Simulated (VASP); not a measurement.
# InAu2 (Fm-3m) in VASP: a series of runs

Runs on InAu2. Level: PBE. Tasks: relaxation of cell and atoms.

Program: VASP 6.6.1. These are calculated values, not measurements. Logs are shortened: lines on timing, memory, paths and dates and some standing lists are left out, and cuts for length are marked.

### Step 1. The cell of the first run

It takes space group Fm-3m (No. 225, cubic). Conventional cell: a = 6.985 Å, b = 6.985 Å, c = 6.985 Å, α = 90.00°, β = 90.00°, γ = 90.00°. Within 4.0 Å of In (site symmetry m-3m) lie 8 Au at 3.02 Å. Within 4.0 Å of Au (site symmetry -43m) lie 4 In at 3.02 Å and 6 Au at 3.49 Å.

The cell was generated, and may not be a known phase.

### Step 2. Relaxation of cell and atoms, PBE

INCAR

```
PREC = Accurate ; ENCUT = 500
EDIFF = 1E-7 ; ISMEAR = 0
SIGMA = 0.1 ; LREAL = False
LASPH = True ; NELM = 120
ALGO = Normal ; ISIF = 3
LWAVE = False ; LCHARG = False
GGA = PE ; IBRION = 2
NSW = 90 ; EDIFFG = -0.04
GGA_COMPAT = False ; NELMIN = 4
```

KPOINTS

```
regular mesh
0
Gamma
  4 4 4
```

POSCAR

```
InAu2
1.0
    0.0000000000      3.4922895500      3.4922895500
    3.4922895500      0.0000000000      3.4922895500
    3.4922895500      3.4922895500      0.0000000000
In Au
1 2
Direct
    0.0000000000      0.0000000000      0.0000000000
    0.2500000000      0.2500000000      0.2500000000
    0.7500000000      0.7500000000      0.7500000000
```

Potentials or basis: VASP PAW PBE potentials, release 64 (In_d, Au).

Command:

```sh
$ cat potpaw_PBE.64/In_d/POTCAR potpaw_PBE.64/Au/POTCAR > POTCAR
$ mpirun -np 1 vasp_std > vasp.out
```

OUTCAR:

```text
PREC = Accurate
   ENCUT = 500
   EDIFF = 1E-7
   ISMEAR = 0
   LREAL = False
   LASPH = True
   NELM = 120
   ISIF = 3
   GGA = PE
   IBRION = 2
   NSW = 90
   EDIFFG = -0.04
   NELMIN = 4

 ion  position               nearest neighbor table
   1  0.000  0.000  0.000-   3 3.02   3 3.02   3 3.02   2 3.02   2 3.02   2 3.02   3 3.02   2 3.02

   2  0.250  0.250  0.250-   1 3.02   1 3.02   1 3.02   1 3.02   3 3.49   3 3.49   3 3.49   3 3.49
                             3 3.49   3 3.49
   3  0.750  0.750  0.750-   1 3.02   1 3.02   1 3.02   1 3.02   2 3.49   2 3.49   2 3.49   2 3.49
                             2 3.49   2 3.49

  LATTYP: Found a face centered cubic cell.
 ALAT       =     6.9845791000

  Lattice vectors:

 A1 = (   0.0000000000,   3.4922895500,   3.4922895500)
 A2 = (   3.4922895500,   0.0000000000,   3.4922895500)
 A3 = (   3.4922895500,   3.4922895500,   0.0000000000)

Analysis of symmetry for initial positions (statically):
=====================================================================
 Subroutine PRICEL returns:
 Original cell was already a primitive cell.

 Routine SETGRP: Setting up the symmetry group for a
 face centered cubic supercell.

 Subroutine GETGRP returns: Found 48 space group operations
 (whereof 48 operations were pure point group operations)
 out of a pool of 48 trial point group operations.

The static configuration has the point symmetry O_h .

Analysis of symmetry for dynamics (positions and initial velocities):
=====================================================================
 Subroutine PRICEL returns:
 Original cell was already a primitive cell.

 Routine SETGRP: Setting up the symmetry group for a
 face centered cubic supercell.

 Subroutine GETGRP returns: Found 48 space group operations
 (whereof 48 operations were pure point group operations)
 out of a pool of 48 trial point group operations.

The dynamic configuration has the point symmetry O_h .

 Subroutine INISYM returns: Found 48 space group operations
 (whereof 48 operations are pure point group operations),
 and found     1 'primitive' translations

----------------------------------------------------------------------------------------

                                     Primitive cell

  volume of cell :      85.1845

  direct lattice vectors                    reciprocal lattice vectors
     0.000000000  3.492289550  3.492289550    -0.143172550  0.143172550  0.143172550
     3.492289550  0.000000000  3.492289550     0.143172550 -0.143172550  0.143172550
     3.492289550  3.492289550  0.000000000     0.143172550  0.143172550 -0.143172550

  length of vectors
     4.938843245  4.938843245  4.938843245     0.247982131  0.247982131  0.247982131

  position of ions in fractional coordinates (direct lattice)
     0.000000000  0.000000000  0.000000000
     0.250000000  0.250000000  0.250000000
     0.750000000  0.750000000  0.750000000

  ion indices of the primitive-cell ions
   primitive index   ion index
                 1           1
                 2           2
                 3           3

----------------------------------------------------------------------------------------

 KPOINTS: regular mesh

Automatic generation of k-mesh.
 Grid dimensions read from file:
 generate k-points for:    4    4    4

 Generating k-lattice:

  Cartesian coordinates                     Fractional coordinates (reciprocal lattice)
    -0.035793137  0.035793137  0.035793137     0.250000000  0.000000000  0.000000000
     0.035793137 -0.035793137  0.035793137     0.000000000  0.250000000  0.000000000
     0.035793137  0.035793137 -0.035793137     0.000000000  0.000000000  0.250000000

[... 52 lines left out ...]
   EMIN   =  10.00;   EMAX   =-10.00  energy-range for DOS
   EFERMI =   0.00;   METHOD = LEGACY
   ISMEAR =     0;   SIGMA  =   0.10  broadening in eV -4-tet -1-fermi 0-gaus
   EFERMI_NEDOS =   21; number of points for ismear=-14 and -15
   IALGO  =     38    algorithm
   IMIX   =      4    mixing-type and parameters
     AMIX     =   0.40;   BMIX     =  1.00
     AMIX_MAG =   1.60;   BMIX_MAG =  1.00
  volume/ion in A,a.u.               =      28.39       191.62
  Fermi-wavevector in a.u.,A,eV,Ry     =   1.217056  2.299903 20.153298  1.481226
  Thomas-Fermi vector in A             =   2.352389
   LORBIT       =      0    0 simple, 1 ext, 2 COOP (PROOUT), +10 PAW based schemes
   GGA     = PE    functional components
   LHFCALC =     F    Hartree Fock is set to
   AEXX    =    0.0000 exact exchange contribution
   IVDW    =     0    specifies the selected vdW correction
   LEPSILON=     F    determine dielectric tensor
   LRPA    =     F    only Hartree local field effects (RPA)
 conjugate gradient relaxation of ions
 non-spin polarized calculation
 Gauss-broadening in eV      SIGMA  =   0.10
  energy-cutoff  :      500.00
  volume of cell :       85.18
 maximum number of plane-waves:      2200
   NGX = 17   NGY = 17   NGZ = 17

--------------------------------------- Ionic step        1  -------------------------------------------

 number of electron      35.0000009 magnetization

 Free energy of the ion-electron system (eV)
  ---------------------------------------------------
  ext. energy  EPLUGINS =         0.00000000
  ---------------------------------------------------
  free energy    TOTEN  =        -8.53902891 eV

  energy without entropy =       -8.51812808  energy(sigma->0) =       -8.52857850

 E-fermi :   3.9816     XC(G=0):  -9.6557

 val. band max:        3.9577352727   @ k =   0.5000   0.2500   0.0000
 cond. band min:       4.5793599970   @ k =   0.5000   0.5000   0.0000
 fundamental gap:      0.6216247243
 Fermi energy:         3.9816047847

 k-point     1 :       0.0000    0.0000    0.0000
  band No.  band energies     occupation
      1      -9.9402      2.00000
      2      -9.9402      2.00000
      3      -9.9402      2.00000
      4      -9.8999      2.00000
      5      -9.8999      2.00000
      6      -3.0857      2.00000
[... 181 lines left out ...]
     20       9.0895      0.00000
     21       9.0895      0.00000

------------------------ aborting loop because EDIFF is reached ----------------------------------------

  FORCE on cell =-STRESS in cart. coord.  units (eV):
  Direction    XX          YY          ZZ          XY          YZ          ZX
  --------------------------------------------------------------------------------------
  -------------------------------------------------------------------------------------
  Total       -4.5772903     -4.5772903     -4.5772903     -0.0000000      0.0000000      0.0000000
  in kB      -86.0911113    -86.0911113    -86.0911113     -0.0000000      0.0000000      0.0000000
  external PRESSURE =     -86.0911113 kB  Pullay stress =       0.0000000 kB

 VOLUME and BASIS-vectors are now :
 -----------------------------------------------------------------------------
  energy-cutoff  :      500.00
  volume of cell :       85.18
      direct lattice vectors                 reciprocal lattice vectors
     0.000000000  3.492289550  3.492289550    -0.143172550  0.143172550  0.143172550
     3.492289550  0.000000000  3.492289550     0.143172550 -0.143172550  0.143172550
     3.492289550  3.492289550  0.000000000     0.143172550  0.143172550 -0.143172550

 POSITION                                       TOTAL-FORCE (eV/Angst)
 -----------------------------------------------------------------------------------
      0.00000      0.00000      0.00000         0.000000     -0.000000     -0.000000
      1.74614      1.74614      1.74614        -0.000000      0.000000     -0.000000
      5.23843      5.23843      5.23843         0.000000      0.000000      0.000000
 -----------------------------------------------------------------------------------
    total drift:                                0.000000      0.000000      0.000000

  FREE ENERGIE OF THE ION-ELECTRON SYSTEM (eV)
  ---------------------------------------------------
  free  energy   TOTEN  =        -8.5390289129 eV

  energy  without entropy=       -8.5181280782  energy(sigma->0) =       -8.52857850

--------------------------------------- Ionic step        2  -------------------------------------------

 number of electron      34.9999996 magnetization

 Free energy of the ion-electron system (eV)
  ---------------------------------------------------
  ext. energy  EPLUGINS =         0.00000000
  ---------------------------------------------------
  free energy    TOTEN  =        -9.10976527 eV

  energy without entropy =       -9.08790271  energy(sigma->0) =       -9.09883399

 E-fermi :   6.6923     XC(G=0): -10.8556

 val. band max:        6.5807341260   @ k =   0.5000   0.5000   0.0000
 cond. band min:       6.7121363992   @ k =   0.5000   0.2500   0.0000
 fundamental gap:      0.1314022732
 Fermi energy:         6.6922641865

 k-point     1 :       0.0000    0.0000    0.0000
  band No.  band energies     occupation
      1      -7.5919      2.00000
      2      -7.5919      2.00000
      3      -7.5919      2.00000
      4      -7.5096      2.00000
      5      -7.5096      2.00000
      6      -2.1426      2.00000
[... 181 lines left out ...]
     20      12.5545      0.00000
     21      12.5545      0.00000

------------------------ aborting loop because EDIFF is reached ----------------------------------------

  FORCE on cell =-STRESS in cart. coord.  units (eV):
  Direction    XX          YY          ZZ          XY          YZ          ZX
  --------------------------------------------------------------------------------------
  -------------------------------------------------------------------------------------
  Total        0.0630513      0.0630513      0.0630513      0.0000000      0.0000000      0.0000000
  in kB        1.4916191      1.4916191      1.4916191      0.0000000      0.0000000      0.0000000
  external PRESSURE =       1.4916191 kB  Pullay stress =       0.0000000 kB

 VOLUME and BASIS-vectors are now :
 -----------------------------------------------------------------------------
  energy-cutoff  :      500.00
  volume of cell :       67.72
      direct lattice vectors                 reciprocal lattice vectors
     0.000000000  3.235233019  3.235233019    -0.154548373  0.154548373  0.154548373
     3.235233019 -0.000000000  3.235233019     0.154548373 -0.154548373  0.154548373
     3.235233019  3.235233019 -0.000000000     0.154548373  0.154548373 -0.154548373

 POSITION                                       TOTAL-FORCE (eV/Angst)
 -----------------------------------------------------------------------------------
      0.00000      3.23523      3.23523         0.000000      0.000000      0.000000
      1.61762      1.61762      1.61762         0.000000      0.000000      0.000000
      4.85285      4.85285      4.85285        -0.000000     -0.000000     -0.000000
 -----------------------------------------------------------------------------------
    total drift:                               -0.000000     -0.000000      0.000000

  FREE ENERGIE OF THE ION-ELECTRON SYSTEM (eV)
  ---------------------------------------------------
  free  energy   TOTEN  =        -9.1097652747 eV

  energy  without entropy=       -9.0879027051  energy(sigma->0) =       -9.09883399

 reached required accuracy - stopping structural energy minimisation
```

It took 41 s on 1 thread of Intel Xeon 8481C, shared host; peak memory 0.21 GiB.

What came out:

```yaml
Free_energy: -9.1098 eV
Relaxed_volume: 22.57 Å³/atom
Relaxed_cell: a = 4.575 Å, b = 4.575 Å, c = 4.575 Å, α = 60.00°, β = 60.00°, γ = 60.00°
Space_group_after_relaxing_to_0.1_Å: Fm-3m (No. 225)
Energy_gained_by_relaxing: 190.2 meV/atom
Ionic_steps: 2
Pressure_after_relaxing: 0.1 GPa
Band_gap_on_the_k_mesh: zero (an odd number of electrons rules out a gap without spin polarisation)
```

The path:
| step | energy change (eV) | largest force (eV/Å) | pressure (GPa) | volume (Å³) |
| --- | --- | --- | --- | --- |
| 1 | 0.0000 | 0.0000 | -8.61 | 85.18 |
| 2 | -0.5707 | 0.0000 | 0.15 | 67.72 |

Final structure:
```
CELL_PARAMETERS angstrom
0.00000 3.23523 3.23523
3.23523 0.00000 3.23523
3.23523 3.23523 0.00000
ATOMIC_POSITIONS crystal
In 0.00000 0.00000 0.00000
Au 0.25000 0.25000 0.25000
Au 0.75000 0.75000 0.75000
```

Levels at points of the mesh, in eV from the Fermi level:
```csv
k point,band 13,band 14,band 15,band 16,band 17,band 18,band 19,band 20,band 21
"(0.00, 0.00, 0.00)",-3.07,-3.07,-2.44,-2.44,3.65,4.16,4.46,4.46,4.46
"(0.50, 0.00, 0.00)",-3.77,-3.70,-3.63,-3.63,-3.09,2.96,3.53,3.53,6.06
"(0.50, 0.50, 0.00)",-3.52,-3.10,-3.05,-2.48,-1.65,-0.11,-0.11,1.13,5.09
```

Caveat: the k points lie up to 0.42 Å⁻¹ apart in the final cell, too coarse for converged energies and pressures of a metal; the volume moved by over 15 % at a fixed basis, so the end points are rough; spin-orbit coupling is left out, which moves the levels of the heavy elements.

### Step 3. Relaxation of cell and atoms, PBE

This run uses another cell than the first one, of 22.62 Å³/atom.

INCAR

```
ALGO = Normal
EDIFF = 1E-7
EDIFFG = -0.04
ENCUT = 500
GGA = PE
GGA_COMPAT = False
IBRION = 2
ISIF = 3
ISMEAR = 0
LASPH = True
LCHARG = False
LREAL = False
LWAVE = False
NELM = 120
NELMIN = 4
NSW = 90
PREC = Accurate
SIGMA = 0.1
```

KPOINTS

```
k-points
0
Gamma
  6 6 6
```

POSCAR

```
InAu2
1.0
    0.0000000000      3.2375579514      3.2375579514
    3.2375579514      0.0000000000      3.2375579514
    3.2375579514      3.2375579514      0.0000000000
In Au
1 2
Direct
    0.0000000000      0.0000000000      0.0000000000
    0.2500000000      0.2500000000      0.2500000000
    0.7500000000      0.7500000000      0.7500000000
```

Potentials or basis: VASP PAW PBE potentials, release 64 (In_d, Au).

Command:

```sh
$ cat potpaw_PBE.64/In_d/POTCAR potpaw_PBE.64/Au/POTCAR > POTCAR
$ mpirun -np 1 vasp_std > vasp.out
```

Wall time 56 s (1 thread of Intel Xeon 8481C, shared host); peak memory 0.22 GiB.

It converged, with:

```
Free energy                           : -9.1487 eV
Relaxed volume                        : 22.77 Å³/atom
Relaxed cell                          : a = 4.589 Å, b = 4.589 Å, c = 4.589 Å, α = 60.00°, β = 60.00°, γ = 60.00°
Space group after relaxing (to 0.1 Å) : Fm-3m (No. 225)
Energy gained by relaxing             : 0.2 meV/atom
Ionic steps                           : 3
Pressure after relaxing               : 0.0 GPa
Band gap on the k mesh                : zero (an odd number of electrons rules out a gap without spin polarisation)
```

The path:
```
step  energy change (eV)  largest force (eV/Å)  pressure (GPa)  volume (Å³)
   1              0.0000                0.0000            0.52        67.87
   2             -0.0004                0.0000           -0.31        68.59
   3             -0.0007                0.0000            0.00        68.31
```

Final structure:
```yaml
crystal:
  lattice:
    - [0.00000, 3.24460, 3.24460]
    - [3.24460, 0.00000, 3.24460]
    - [3.24460, 3.24460, 0.00000]
  atoms:
    - { symbol: In, position: [0.00000, 0.00000, 0.00000] }
    - { symbol: Au, position: [0.25000, 0.25000, 0.25000] }
    - { symbol: Au, position: [0.75000, 0.75000, 0.75000] }
```

Levels at points of the mesh, in eV from the Fermi level:
```
           k point  band 14  band 15  band 16  band 17  band 18  band 19  band 20  band 21
(0.00, 0.00, 0.00)    -3.45    -2.83    -2.83     3.18     3.66     4.01     4.01     4.01
(0.50, 0.00, 0.00)    -4.08    -4.01    -4.01    -3.49     2.47     3.07     3.07     5.57
(0.50, 0.50, 0.00)    -3.48    -3.45    -2.87    -2.06    -0.53    -0.53     0.68     4.62
```

Caveat: spin-orbit coupling is left out, which moves the levels of the heavy elements.

The gap in the log of VASP goes by the Fermi energy; the results here count the filled bands.